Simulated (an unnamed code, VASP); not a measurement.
# H in VASP and in the unnamed code

INCAR

```
SYSTEM = H
  ALGO = Normal
  DIPOL = 0.5 0.5 0.636
  EDIFF = 1E-6
  ENCUT = 520
  GGA = PE
  IDIPOL = 3
  ISIF = 2
  ISMEAR = 0
  IVDW = 12
  LASPH = .True.
  LCHARG = .False.
  LDIPOL = .True.
  LREAL = .False.
  LWAVE = .False.
  NBANDS = 8
  NELM = 100
  PREC = Accurate
  SIGMA = 0.1
```

Contents of KPOINTS:

```
k-points
0
Gamma
  4 4 1
  0 0 0
```

POSCAR

```
H
1.0
    5.7729299511      0.0000000000      0.0000000000
   -2.8864649755      4.9995039919      0.0000000000
    0.0000000000      0.0000000000     25.0803234734
H
2
Direct
    0.5002842939      0.5036515239      0.6356351091
    0.5007855390      1.0017487775      0.6356062145
```

Input for the unnamed code:

```yaml
crystal:
  lattice:
    - [5.7729299511, 0.0, 0.0]
    - [-2.8864649755, 4.9995039919, 0.0]
    - [0.0, 0.0, 25.0803234734]
  atoms:
    - { symbol: H, position: [0.5002842939, 0.5036515239, 0.6356351091] }
    - { symbol: H, position: [0.500785539, 1.0017487775, 0.6356062145] }
basis:
  ecutwfc: 420
kpoints:
  mp_grid: { grid: [4, 4, 1] }
hamiltonian:
  xc: pbe
  dispersion: d3bj
scf:
  occupations: { method: gaussian, width: 0.1 }
output:
  forces: true
  eigenvalues: true
  write_density: true
  volumetric_format: npy
efield:
  axis: 3
  dipole_correction: true
  ramp_width: 0.04
```

Alike in both runs: task single point; functional PBE; dispersion D3(BJ); k mesh 4 × 4 × 1; occupations gaussian, width 0.1 eV; no spin polarisation.

|  | VASP | unnamed code |
| --- | --- | --- |
| version | VASP 6.6.1 | unnamed code |
| potentials or method | VASP PAW PBE potentials, release 64 (H) | scalar-relativistic, plane waves, PAW |
| plane-wave cutoff (eV) | 520 | 420 |
| valence electrons in the cell | 2 | 2 |

```tsv
	VASP	unnamed code	unnamed code less VASP
gap on the k mesh at the Fermi level (eV)	0.02	0.02	0.000
rms of the force components (eV/Å)	0.053	0.053	+0.0001
```

Atom by atom the forces differ by 0.000 eV/Å (rms over components).

Run times:

- unnamed code: 1.3 s of wall time on 4 threads of an Arm Neoverse V1, started by `dft run input.yaml --threads 4 --pin off --max-ram 10240MiB --backend cpu --events-out ev --progress --plain --runs-dir out`.

Each run was timed once on a shared host, so it is rough. A run may also have computed things that aren't shown. The unnamed code was a development build. These times show the scale of the cost.
